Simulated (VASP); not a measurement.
The system is CaO.

```
CELL_PARAMETERS angstrom
0.00000 2.39000 2.39000
2.39000 0.00000 2.39000
2.39000 2.39000 0.00000
ATOMIC_POSITIONS crystal
Ca 0.00000 0.00000 0.00000
O 0.50000 0.50000 0.50000
```

```yaml
Program: VASP 6.6.1
Task: relaxation of cell and atoms
Functional: PBE
Potentials_or_basis: VASP PAW PBE potentials, release 64 (Ca_sv, O)
Cutoff: 600 eV
k_mesh: 8 × 8 × 8
Occupations: gaussian, width 0.02 eV
Spin: no spin polarisation
```

At the start: pressure 4.1 GPa; volume 13.65 Å³/atom.

Problem. How do energy, volume and symmetry change on relaxing?

Solution. Over 3 steps the energy falls by 6.3 meV/atom and the volume is 14.15 Å³/atom (+3.7 %); space group Fm-3m (No. 225, to 0.1 Å) before and after.

Step by step:
```
step  energy change (eV)  largest force (eV/Å)  pressure (GPa)  volume (Å³)
   1              0.0000                0.0000            4.12        27.30
   2             -0.0107                0.0000           -1.44        28.71
   3             -0.0125                0.0000            0.01        28.31
```

Final structure:
```
CELL_PARAMETERS angstrom
0.00000 2.41897 2.41897
2.41897 0.00000 2.41897
2.41897 2.41897 0.00000
ATOMIC_POSITIONS crystal
Ca 0.00000 0.00000 0.00000
O 0.50000 0.50000 0.50000
```

Run time: the PBE cell relaxation behind this (2 atoms in its input) took 24 s on one MPI rank of Intel Xeon 8481C. The command was `mpirun -np 1 vasp_std > vasp.out`. The host was shared with other jobs.
